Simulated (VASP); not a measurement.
# Ni (P2_1/m) in VASP: a series of runs, part 2 of 2

VASP 6.6.1.

**3. Single point, PBEsol, collinear spin, antiferromagnetic start**

INCAR

```
SYSTEM = Ni
ALGO = Normal ; EDIFF = 1E-6
ENCUT = 520 ; GGA = PS
ISIF = 2 ; ISMEAR = -1
ISPIN = 2 ; LASPH = .True.
LCHARG = .True. ; LELF = .True.
LMAXMIX = 4 ; LORBIT = 11
LREAL = .False. ; LVHAR = .True.
LWAVE = .False. ; MAGMOM = 1.5 -1.5
NBANDS = 21 ; NELM = 150
PREC = Accurate ; SIGMA = 0.05
```

KPOINTS

```
k-points
0
Gamma
  16 16 9
  0 0 0
```

POSCAR

```
Ni
1.0
    2.4480200000     -0.0306002500      0.0000000000
   -1.2505106250      2.1353501250      0.0000000000
    0.0000000000      0.0000000000      4.0728100000
Ni
2
Direct
    0.3333333333      0.6666666667      0.2500000000
    0.6666666667      0.3333333333      0.7500000000
```

Potentials or basis: VASP PAW PBE potentials, release 64 (Ni).

Started as:

```
$ cat potpaw_PBE.64/Ni/POTCAR > POTCAR
$ mpirun -np 1 vasp_std > vasp.out
```

OUTCAR:

```text
SYSTEM = Ni
   EDIFF = 1E-6
   ENCUT = 520
   GGA = PS
   ISIF = 2
   ISMEAR = -1
   ISPIN = 2
   LASPH = .True.
   LORBIT = 11
   LREAL = .False.
   NELM = 150
   PREC = Accurate

 ion  position               nearest neighbor table
   1  0.333  0.667  0.250-   2 2.47   2 2.47   2 2.48   2 2.48   2 2.49   2 2.49
   2  0.667  0.333  0.750-   1 2.47   1 2.47   1 2.48   1 2.48   1 2.49   1 2.49

  LATTYP: Found a simple monoclinic cell.
 ALAT       =     2.4215698915
 B/A-ratio  =     1.6818882718
 C/A-ratio  =     1.0110016864
 COS(beta)  =    -0.4836154085

  Lattice vectors:

 A1 = (   1.1975093750,   2.1047498750,   0.0000000000)
 A2 = (   0.0000000000,   0.0000000000,  -4.0728100000)
 A3 = (  -2.4480200000,   0.0306002500,   0.0000000000)

Analysis of symmetry for initial positions (statically):
=====================================================================
 Subroutine PRICEL returns:
 Original cell was already a primitive cell.

 Routine SETGRP: Setting up the symmetry group for a
 simple monoclinic supercell.

 Subroutine GETGRP returns: Found  4 space group operations
 (whereof  2 operations were pure point group operations)
 out of a pool of  4 trial point group operations.

The static configuration has the point symmetry S_2 .
 The point group associated with its full space group is C_2h.

Analysis of symmetry for dynamics (positions and initial velocities):
=====================================================================
 Subroutine PRICEL returns:
 Original cell was already a primitive cell.

 Routine SETGRP: Setting up the symmetry group for a
 simple monoclinic supercell.

 Subroutine GETGRP returns: Found  4 space group operations
 (whereof  2 operations were pure point group operations)
 out of a pool of  4 trial point group operations.

The dynamic configuration has the point symmetry S_2 .
 The point group associated with its full space group is C_2h.

Analysis of structural, dynamic, and magnetic symmetry:
[... 150 lines left out ...]

 number of electron      20.0000000 magnetization       0.0000000

 Free energy of the ion-electron system (eV)
  ---------------------------------------------------
  ext. energy  EPLUGINS =         0.00000000
  ---------------------------------------------------
  free energy    TOTEN  =       -12.13292048 eV

  energy without entropy =      -12.07466194  energy(sigma->0) =      -12.10379121

 E-fermi :   9.4437     XC(G=0): -13.6058

 val. band max:        9.4433235043   @ k =  -0.3750   0.3750   0.2222
 cond. band min:       9.4437132014   @ k =   0.5000   0.1875   0.1111
 fundamental gap:      0.0003896971
 Fermi energy:         9.4436655026

 spin component 1

 k-point     1 :       0.0000    0.0000    0.0000
  band No.  band energies     occupation
      1       0.3358      1.00000
      2       4.7898      1.00000
      3       7.3848      1.00000
      4       7.4204      1.00000
      5       7.6358      1.00000
      6       7.7554      1.00000
[... 565 lines left out ...]
     20      38.7905      0.00000
     21      39.2611      0.00000

 [... further k-points ...]

 spin component 2

 k-point     1 :       0.0000    0.0000    0.0000
  band No.  band energies     occupation
      1       0.3358      1.00000
      2       4.7898      1.00000
      3       7.3848      1.00000
      4       7.4204      1.00000
      5       7.6358      1.00000
      6       7.7554      1.00000
[... 565 lines left out ...]
     20      38.7905      0.00000
     21      39.2611      0.00000

 [... further k-points ...]
[... 5 lines left out ...]
  --------------------------------------------------------------------------------------
  -------------------------------------------------------------------------------------
  Total       -0.4401136     -0.4116690     -0.6897094      0.3345209      0.0000000      0.0000000
  in kB      -33.3647646    -31.2083959    -52.2864752     25.3598404      0.0000000      0.0000000
  external PRESSURE =     -38.9532119 kB  Pullay stress =       0.0000000 kB

 VOLUME and BASIS-vectors are now :
 -----------------------------------------------------------------------------
  energy-cutoff  :      520.00
  volume of cell :       21.13
      direct lattice vectors                 reciprocal lattice vectors
     2.448020000 -0.030600250  0.000000000     0.411505736  0.240987316  0.000000000
    -1.250510625  2.135350125  0.000000000     0.005897009  0.471760701  0.000000000
     0.000000000  0.000000000  4.072810000     0.000000000  0.000000000  0.245530727

 POSITION                                       TOTAL-FORCE (eV/Angst)
 -----------------------------------------------------------------------------------
     -0.01767      1.41337      1.01820         0.058086      0.000499      0.000000
      1.21518      0.69138      3.05461        -0.058086     -0.000499      0.000000
 -----------------------------------------------------------------------------------
    total drift:                                0.000000     -0.000000      0.000000

  FREE ENERGIE OF THE ION-ELECTRON SYSTEM (eV)
  ---------------------------------------------------
  free  energy   TOTEN  =       -12.1329204788 eV

  energy  without entropy=      -12.0746619424  energy(sigma->0) =      -12.10379121

 total charge

# of ion       s       p       d       tot
------------------------------------------
    1        0.509   0.524   8.338   9.371
    2        0.509   0.524   8.338   9.371
--------------------------------------------------
tot          1.018   1.047  16.676  18.741

 magnetization (x)

# of ion       s       p       d       tot
------------------------------------------
    1       -0.001  -0.000   0.181   0.180
    2        0.001   0.000  -0.181  -0.180
--------------------------------------------------
tot          0.000   0.000   0.000   0.000
```

Wall time 7.8 min (1 thread of Intel Xeon Platinum 8259CL at 2.50GHz (Skylake/Cascade Lake), shared host); peak memory 0.46 GiB.

What came out:

```
Free energy                                           : -12.1329 eV
Pressure                                              : -3.9 GPa
Largest force                                         : 0.058 eV/Å
Band gap on the k mesh                                : zero (filled and empty bands overlap)
Net moment                                            : 0.00 μB per cell
Site moments                                          : Ni +0.18, -0.18 μB
Valence electrons inside the program's atomic spheres : Ni 9.37
```

Forces in eV/Å, atoms in the order of the input:
```
Ni   0.058  0.000  0.000
Ni  -0.058  0.000  0.000
```

Caveat: the cell stands under tension; the PAW data sets were made with another functional, which shifts forces and pressure a little.

**4. Single point, PBEsol, collinear spin, antiferromagnetic start**

INCAR

```
SYSTEM = Ni
PREC = Accurate ; ENCUT = 520
EDIFF = 1E-6 ; ISMEAR = -1
SIGMA = 0.05 ; LREAL = .FALSE.
LASPH = .TRUE. ; NELM = 150
ALGO = Normal ; ISIF = 2
LWAVE = .FALSE. ; LCHARG = .FALSE.
ISPIN = 2 ; MAGMOM = 1.5 -1.5
LORBIT = 11 ; LMAXMIX = 4
GGA = PS ; NBANDS = 21
```

KPOINTS

```
Automatic mesh
0
G
  16 16 9
  0 0 0
```

POSCAR

```
Ni
1.0
    2.4480200000      0.0306002500      0.0000000000
   -1.1975093750      2.1047498750      0.0000000000
    0.0000000000      0.0000000000      4.0728100000
Ni
2
Direct
    0.3333333333      0.6666666667      0.2500000000
    0.6666666667      0.3333333333      0.7500000000
```

Started as:

```
$ cat potpaw_PBE.64/Ni/POTCAR > POTCAR
$ mpirun -np 1 vasp_std > vasp.out
```

Wall time 8.4 min (1 thread of Intel Xeon Platinum 8259CL at 2.50GHz (Skylake/Cascade Lake), shared host); peak memory 0.46 GiB.

The run converged. Its results:

| Property | Result |
| --- | --- |
| Free energy | -12.1329 eV |
| Pressure | -3.9 GPa |
| Largest force | 0.058 eV/Å |
| Band gap on the k mesh | zero (filled and empty bands overlap) |
| Net moment | 0.00 μB per cell |
| Site moments | Ni +0.18, -0.18 μB |
| Valence electrons inside the program's atomic spheres | Ni 9.37 |

Forces on the atoms (eV/Å):
```
Ni  -0.058  0.000  0.000
Ni   0.058  0.000  0.000
```

Stress tensor (GPa, compression positive):
```
-3.34 -2.54  0.00
-2.54 -3.12  0.00
 0.00  0.00 -5.23
```

Levels at points of the mesh, in eV from the Fermi level:
Spin up:
```csv
k point,band 7,band 8,band 9,band 10,band 11,band 12,band 13,band 14
"(0.00, 0.00, 0.00)",-1.46,-1.12,-1.08,-0.44,-0.15,-0.12,5.97,23.06
"(0.50, 0.00, 0.00)",-1.67,-0.11,0.05,0.18,1.55,3.40,9.45,9.99
"(0.00, 0.50, 0.00)",-1.59,-0.09,0.03,0.19,1.64,3.54,9.64,10.18
"(0.50, 0.50, 0.00)",-1.51,-0.06,0.02,0.22,1.72,3.69,9.82,10.37
```
Spin down:
```csv
k point,band 8,band 9,band 10,band 11,band 12,band 13
"(0.00, 0.00, 0.00)",-1.12,-1.08,-0.44,-0.15,-0.12,5.97
"(0.50, 0.00, 0.00)",-0.11,0.05,0.18,1.55,3.40,9.45
"(0.00, 0.50, 0.00)",-0.09,0.03,0.19,1.64,3.54,9.64
"(0.50, 0.50, 0.00)",-0.06,0.02,0.22,1.72,3.69,9.82
```

Caveat: the cell stands under tension; the PAW data sets were made with another functional, which shifts forces and pressure a little.

**5. Summary**

| cell | gap on the mesh (eV) | pressure (GPa) | moment (μB) | largest force (eV/Å) |
| --- | --- | --- | --- | --- |
| a = 2.449, b = 2.501, c = 4.073 Å, angles 90.0, 90.0, 122.1°, 2 atoms | none | -3.6 | 0.00 | 0.11 |
| a = 2.448, b = 2.475, c = 4.073 Å, angles 90.0, 90.0, 121.1°, 2 atoms | none | -3.9 | 0.00 | 0.06 |
| a = 2.448, b = 2.422, c = 4.073 Å, angles 90.0, 90.0, 118.9°, 2 atoms | none | -3.9 | 0.00 | 0.06 |

Alike in all rows: task single point; level PBEsol; potentials or basis VASP PAW PBE potentials, release 64 (Ni); spin collinear, antiferromagnetic start; k mesh 16 × 16 × 9; cutoff (eV) 520; smearing fermi-dirac 0.05 eV.

Caveats: the cell stands under tension; the PAW data sets were made with another functional, which shifts forces and pressure a little.

Absolute energies hang on the potentials; compare differences alone.
